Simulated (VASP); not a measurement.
A run of VASP 6.6.1:

The input INCAR:

```
SYSTEM = GaSb
PREC     = Accurate       ! precision mode
ENCUT    = 520            ! plane-wave cutoff, eV
EDIFF    = 1E-6           ! SCF threshold, eV
ISMEAR   = 0              ! smearing method
SIGMA    = 0.1            ! smearing width, eV
LREAL    = .False.        ! projectors in reciprocal space
LASPH    = .True.         ! aspherical terms in the spheres
NELM     = 100            ! most SCF steps
ALGO     = Normal         ! electronic algorithm
ISIF     = 2              ! what is computed and relaxed
LWAVE    = .False.        ! write WAVECAR
LCHARG   = .False.        ! write CHGCAR
GGA      = PE             ! functional
NBANDS   = 26             ! bands
```

KPOINTS

```
regular mesh
0
Gamma
  15 15 8
  0 0 0
```

Contents of POSCAR:

```
GaSb
1.0
    3.9787897561      0.0000000000      0.0000000000
   -1.9893948780      3.4457330051      0.0000000000
    0.0000000000      0.0000000000      7.1621462160
Ga Sb
2 2
Direct
    0.0000000000      0.0000000000      0.0000000000
    0.0000000000      0.0000000000      0.5000000000
    0.3333333333      0.6666666667      0.7500000000
    0.6666666667      0.3333333333      0.2500000000
```

Potentials or basis: VASP PAW PBE potentials, release 64 (Ga_d, Sb).

Command:

```bash
$ cat potpaw_PBE.64/Ga_d/POTCAR potpaw_PBE.64/Sb/POTCAR > POTCAR
$ mpirun -np 1 vasp_std > vasp.out
```

Hardware: 1 thread of AMD EPYC 9R45 96-Core Processor (Zen 5) (shared host).

How long does it take, and how much memory?

It took 2.3 min on 1 thread of AMD EPYC 9R45 96-Core Processor (Zen 5), with other jobs on the host, peak memory 0.4 GiB. Counts: scf iterations 11, k points 135.
